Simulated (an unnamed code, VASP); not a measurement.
**AlN: VASP beside the unnamed code**

```
Al N
1.0
     3.11748    0.00000    0.00000
    -1.55874    2.69982    0.00000
     0.00000    0.00000   17.74123
Al N
7 7
Direct
  0.00000 0.00000 0.99912
  0.33333 0.66667 0.14234
  0.66667 0.33333 0.28551
  0.00000 0.00000 0.42868
  0.33333 0.66667 0.57185
  0.00000 0.00000 0.71388
  0.66667 0.33333 0.85708
  0.00000 0.00000 0.10688
  0.33333 0.66667 0.25008
  0.66667 0.33333 0.39326
  0.00000 0.00000 0.53642
  0.33333 0.66667 0.67901
  0.00000 0.00000 0.82163
  0.66667 0.33333 0.96425
```

Alike in both runs: functional PBE; k mesh 12 × 12 × 2; occupations gaussian, width 0.02 eV; no spin polarisation.

The unnamed code relaxed the structure, and its values are those at the end. VASP's run is a single point on that final structure, the one shown.

|  | VASP | unnamed code |
| --- | --- | --- |
| version | VASP 6.6.1 | unnamed code |
| potentials or method | VASP PAW PBE potentials, release 64 (Al, N) | scalar-relativistic, plane waves, PAW |
| plane-wave cutoff (eV) | 520 | 420 |
| valence electrons in the cell | 56 | 56 |

```csv
,VASP,unnamed code,unnamed code less VASP
gap on the k mesh at the Fermi level (eV),3.56,3.57,+0.007
least direct gap on the mesh (eV),3.99,3.98,-0.008
pressure (GPa),-0.3,0.0,+0.31
```

Time and hardware:

- unnamed code: 6.9 min of wall time on 1 thread of an Intel Xeon at 2.5 GHz (Skylake/Cascade Lake), started by `dft run input.yaml --threads 1 --pin off --max-ram 2560MiB --backend cpu --events-out ev --progress --plain --runs-dir out`.

Each time is that of a single run on a shared host, so it is rough. The unnamed code's time covers its whole relaxation, of 8 steps. The unnamed code was a development build. These times show the scale of the cost.
